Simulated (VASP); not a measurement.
A run of VASP 6.6.1:

Contents of POSCAR:

```
GeH2
1.0
    3.0117840000      0.0000000000      0.0000000000
    0.0000000000      3.0117840000      0.0000000000
    0.0000000000      0.0000000000      6.1685410000
H Ge
4 2
Direct
    0.0000000000      0.5000000000      0.3300000000
    0.5000000000      0.0000000000      0.6700000000
    0.0000000000      0.0000000000      0.0000000000
    0.5000000000      0.5000000000      0.0000000000
    0.0000000000      0.5000000000      0.7350000000
    0.5000000000      0.0000000000      0.2650000000
```

File INCAR.step1:

```
PREC = Accurate ; ENCUT = 550
ISMEAR = -1 ; SIGMA = 0.1
LREAL = F ; LASPH = T
NELM = 120 ; NBANDS = 25
GGA = PE ; ALGO = Normal
EDIFF = 1E-5 ; LWAVE = T
LCHARG = F ; GGA_COMPAT = F
```

File INCAR.step2:

```
PREC = Accurate ; ENCUT = 550
EDIFF = 1E-6 ; ISMEAR = -1
SIGMA = 0.1 ; LREAL = F
LASPH = T ; NELM = 120
ALGO = Normal ; ISIF = 2
LWAVE = F ; LCHARG = T
METAGGA = R2SCAN ; LMIXTAU = T
LELF = T ; LVHAR = T
NBANDS = 25 ; ISTART = 1
GGA_COMPAT = F
```

File KPOINTS:

```
Automatic mesh
0
Gamma
  6 6 3
```

Potentials or basis: VASP PAW PBE potentials, release 64 (H, Ge_d).

Command:

```bash
$ cat potpaw_PBE.64/H/POTCAR potpaw_PBE.64/Ge_d/POTCAR > POTCAR
$ cp INCAR.step1 INCAR
$ mpirun -np 1 vasp_std > vasp.out
$ cp INCAR.step2 INCAR
$ mpirun -np 1 vasp_std > vasp.out
```

Hardware: 1 thread of Intel Xeon 8481C (shared host).

How long does it take, and how much memory?

It took 49 s on 1 thread of Intel Xeon 8481C, with other jobs on the host, peak memory 0.18 GiB. Counts: k points 20.
